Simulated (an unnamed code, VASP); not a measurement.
## Al5Cl2 in VASP and in the unnamed code

```
CELL_PARAMETERS angstrom
5.03041 0.00000 0.00000
0.00000 5.03041 0.00000
0.00000 0.00000 5.88937
ATOMIC_POSITIONS crystal
Al 0.00000 0.50000 0.74658
Al 0.50000 0.00000 0.74658
Al 0.00000 0.50000 0.25342
Al 0.50000 0.00000 0.25342
Al 0.00000 0.00000 0.50000
Cl 0.50000 0.50000 0.50000
Cl 0.50000 0.50000 0.00000
```

Alike in both runs: functional PBE; k mesh 4 × 4 × 4; occupations gaussian, width 0.1 eV; no spin polarisation.

The unnamed code relaxed the structure, and its values are those at the end. VASP's run is a single point on that final structure, the one shown.

|  | VASP | unnamed code |
| --- | --- | --- |
| version | VASP 6.6.1 | unnamed code |
| potentials or method | VASP PAW PBE potentials, release 64 (Al, Cl) | scalar-relativistic, plane waves, PAW |
| plane-wave cutoff (eV) | 520 | 420 |
| valence electrons in the cell | 29 | 29 |

|  | VASP | unnamed code | unnamed code less VASP |
| --- | --- | --- | --- |
| gap on the k mesh at the Fermi level (eV) | none | none | - |
| pressure (GPa) | 0.0 | 0.0 | +0.03 |

A gap of «none» marks a metal or a gap that the smearing closes.

Cost of the runs:

- unnamed code: 70 s of wall time on 1 thread of an Intel Xeon at 2.5 GHz (Skylake/Cascade Lake), started by `dft run input.yaml --threads 1 --pin off --max-ram 2560MiB --backend cpu --events-out ev --progress --plain --runs-dir out`.

Each time is that of a single run on a host shared with other jobs, which can slow it. The unnamed code's time covers its whole relaxation, of 7 steps. The unnamed code was a development build.
